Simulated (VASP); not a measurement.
Wanted: the native input for a VASP 6.6.1 run.

| Quantity | Value |
| --- | --- |
| Task | relaxation of cell and atoms |
| Functional | PBE |
| Potentials or basis | VASP PAW PBE potentials, release 64 (Be, Zn, Se) |
| Cutoff | 600 eV |
| k mesh | 5 × 5 × 3 |
| Occupations | gaussian, width 0.2 eV |
| Spin | no spin polarisation |
| Dipole correction | no |
| Further INCAR settings | ALGO = Normal; EDIFF = 1e-07; IBRION = 2; EDIFFG = -0.08; NSW = 36; ISIF = 3 |

The structure of Be3ZnSe lies in POSCAR:

```
Be3ZnSe
1.0
    3.4453079000      0.0000000000      0.0000000000
    0.0000000000      3.4453079000      0.0000000000
    0.0000000000      0.0000000000      6.1458289700
Be Zn Se
3 1 1
Direct
    0.0000000000      0.0000000000      0.8775053500
    0.0000000000      0.0000000000      0.1224946500
    0.0000000000      0.0000000000      0.5000000000
    0.5000000000      0.5000000000      0.0000000000
    0.5000000000      0.5000000000      0.5000000000
```

The cell was generated, and may not be a known phase.

The input as run:

INCAR

```
ALGO = Normal ; EDIFF = 1E-7
EDIFFG = -0.08 ; ENCUT = 600
GGA = PE ; GGA_COMPAT = F
IBRION = 2 ; ISIF = 3
ISMEAR = 0 ; LASPH = T
LCHARG = F ; LREAL = F
LWAVE = F ; NELM = 120
NELMIN = 4 ; NSW = 36
PREC = Accurate ; SIGMA = 0.2
```

KPOINTS

```
k-points
0
Gamma
  5 5 3
```

Potentials or basis: VASP PAW PBE potentials, release 64 (Be, Zn, Se).

The run is started by

```sh
$ cat potpaw_PBE.64/Be/POTCAR potpaw_PBE.64/Zn/POTCAR potpaw_PBE.64/Se/POTCAR > POTCAR
$ mpirun -np 1 vasp_std > vasp.out
```

It gave:

```
Relaxed volume                        : 13.73 Å³/atom
Relaxed cell                          : a = 3.288 Å, b = 3.288 Å, c = 6.352 Å, α = 90.00°, β = 90.00°, γ = 90.00°
Space group after relaxing (to 0.1 Å) : P4/mmm (No. 123)
Energy gained by relaxing             : 379.4 meV/atom
Ionic steps                           : 7
Pressure after relaxing               : 0.1 GPa
Largest force after relaxing          : 0.046 eV/Å
Band gap on the k mesh                : zero (bands 12 and 13 overlap by 2.60 eV)
```

Caveat: the k points lie up to 0.38 Å⁻¹ apart in the final cell, too coarse for converged energies and pressures of a metal; the relaxation stopped at a loose force limit of 0.08 eV/Å, so its end isn't a converged minimum.

It took 120 s on 1 thread of Intel Xeon 8481C (shared host), peak memory 0.21 GiB.
